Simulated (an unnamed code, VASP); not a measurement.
## Two plane-wave programs on Ga2Sb

```
CELL_PARAMETERS angstrom
6.46651 0.00000 0.00000
0.00000 5.27235 2.18554
0.00000 -5.27235 2.18554
ATOMIC_POSITIONS crystal
Ga 0.04028 0.68268 0.94239
Ga 0.45972 0.68268 0.94239
Ga 0.54028 0.94239 0.68268
Ga 0.95972 0.94239 0.68268
Sb 0.25000 0.43056 0.19446
Sb 0.75000 0.19446 0.43056
```

Alike in both runs: functional PBE; k mesh 4 × 4 × 4; occupations gaussian, width 0.1 eV; no spin polarisation.

The unnamed code relaxed the structure, and its values are those at the end. VASP's run is a single point on that final structure, the one shown.

|  | VASP | unnamed code |
| --- | --- | --- |
| version | VASP 6.6.1 | unnamed code |
| potentials or method | VASP PAW PBE potentials, release 64 (Ga_d, Sb) | scalar-relativistic, plane waves, PAW |
| plane-wave cutoff (eV) | 520 | 420 |
| valence electrons in the cell | 62 | 82 |

|  | VASP | unnamed code | unnamed code less VASP |
| --- | --- | --- | --- |
| gap on the k mesh at the Fermi level (eV) | none | none | - |
| pressure (GPa) | 0.1 | 0.0 | -0.02 |
| rms of the force components (eV/Å) | 0.010 | 0.007 | -0.0038 |

A gap of «none» marks a metal or a gap that the smearing closes. With one functional, cell and mesh, what is left measures potentials, basis and numerics. VASP's potentials hold 62 valence electrons a cell and the unnamed code's 82, so a difference there can come from the potentials and not from the codes.

The k mesh is coarse, so the values compare programs but aren't converged. Neither program's run includes spin-orbit coupling.

Time and hardware:

|  | unnamed code | VASP |
| --- | --- | --- |
| wall time | 6.4 min | not given |
| run on | 1 thread | 1 core |
| processor | Arm Neoverse V2 | AMD EPYC 9R45 (Zen 5) |
| launch command | `dft run input.yaml --threads 1 --pin off --max-ram 2560MiB --backend cpu --events-out ev --progress --plain --runs-dir out` | `mpirun -np 1 vasp_std > vasp.out` |

Each run was timed once on a host shared with other jobs, which can slow it. The unnamed code's time covers its whole relaxation, of 25 steps. The unnamed code was a development build. These times show the scale of the cost.
